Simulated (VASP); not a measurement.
# Tc3Pt: single point with LDA

The system is Tc3Pt.

```xyz
4
Lattice="3.8186 0.0000 0.0000 0.0000 3.8186 0.0000 0.0000 0.0000 3.8186" Properties=species:S:1:pos:R:3 pbc="T T T"
Tc    0.0000    0.0000    0.0000
Tc    0.0000    1.9093    1.9093
Tc    1.9093    0.0000    1.9093
Pt    1.9093    1.9093    0.0000
```

- Program: VASP 6.6.1
- Task: single point
- Functional: LDA
- Potentials or basis: VASP PAW LDA potentials, release 64 (Tc_pv, Pt)
- Cutoff: 520 eV
- k mesh: 7 × 7 × 7
- Occupations: fermi-dirac, width 0.05 eV
- Spin: no spin polarisation
- Dipole correction: no
- Further INCAR settings: ALGO = Normal; EDIFF = 1e-06; NBANDS = 32

* Pressure: 0.3 GPa
* Band gap on the k mesh: zero (an odd number of electrons rules out a gap without spin polarisation)

Levels at points of the mesh, in eV from the Fermi level:
```csv
k point,band 20,band 21,band 22,band 23,band 24,band 25,band 26,band 27,band 28,band 29
"(0.00, 0.00, 0.00)",-0.43,-0.43,1.95,1.95,1.99,1.99,1.99,2.71,3.11,3.11
```

Run time: 11 s on 1 thread of Intel(R) Xeon(R) 6975P-C (Granite Rapids), on a shared host, peak memory 0.16 GiB.

Caveat: spin-orbit coupling is left out, which moves the levels of the heavy elements.
